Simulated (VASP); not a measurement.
## P: single point with PBE

P:

```
P
1.0
     3.52309    0.00000    0.00000
     0.00000    4.90207    0.00000
     0.00000    0.00000    5.11421
P
8
Direct
  0.76237 0.77456 0.15395
  0.23763 0.27456 0.34605
  0.26237 0.72544 0.84605
  0.73763 0.22544 0.65395
  0.98068 0.40107 0.99633
  0.01932 0.90107 0.50367
  0.48068 0.09893 0.00367
  0.51932 0.59893 0.49633
```

The cell was generated, and may not be a known phase.

```yaml
Program: VASP 6.6.1
Task: single point
Functional: PBE
Potentials_or_basis: VASP PAW PBE potentials, release 64 (P)
Cutoff: 520 eV
k_mesh: 6 × 4 × 4
Occupations: gaussian, width 0.1 eV
Spin: no spin polarisation
Dipole_correction: no
Further_INCAR_settings: ALGO = Normal; EDIFF = 1e-06; NBANDS = 30
```

```yaml
Pressure: 74.7 GPa
Largest_force: 1.781 eV/Å
Band_gap_on_the_k_mesh: zero (bands 20 and 21 overlap by 3.38 eV)
```

Forces in eV/Å, atoms in the order of the input:
```
P    0.460 -0.649 -0.696
P   -0.460 -0.649  0.696
P    0.460  0.649  0.696
P   -0.460  0.649 -0.696
P   -0.844 -1.565  0.102
P    0.844 -1.565 -0.102
P   -0.844  1.565 -0.102
P    0.844  1.565  0.102
```

Stress tensor (GPa, compression positive):
```
59.08  0.00  0.00
 0.00 84.62  0.00
 0.00  0.00 80.38
```

Levels at points of the mesh, in eV from the Fermi level:
```csv
k point,band 18,band 19,band 20,band 21,band 22,band 23
"(0.00, 0.00, 0.00)",-1.54,-1.51,-1.51,-0.82,-0.29,0.08
"(0.50, 0.00, 0.00)",-3.72,1.70,1.70,4.26,4.26,5.16
"(0.00, 0.50, 0.00)",-1.83,-0.70,-0.70,-0.36,-0.36,-0.10
"(0.50, 0.50, 0.00)",-0.33,0.18,0.18,1.18,1.18,1.34
"(0.00, 0.00, 0.50)",-2.23,-0.59,-0.59,-0.28,-0.28,0.09
"(0.50, 0.00, 0.50)",-0.56,-0.46,-0.46,1.09,1.09,1.17
"(0.00, 0.50, 0.50)",-2.70,-2.56,-2.56,2.51,2.51,2.86
"(0.50, 0.50, 0.50)",-2.48,-2.48,-2.48,-1.42,-1.42,-1.42
```

Run time: 100 s on 1 thread of Oxide Virtual Turin-like Processor, on a shared host, peak memory 0.17 GiB.

Caveat: the stress differs along the axes, from 59 to 85 GPa; forces of over 1 eV/Å act on the atoms, so gaps and moduli don't describe the material at rest.
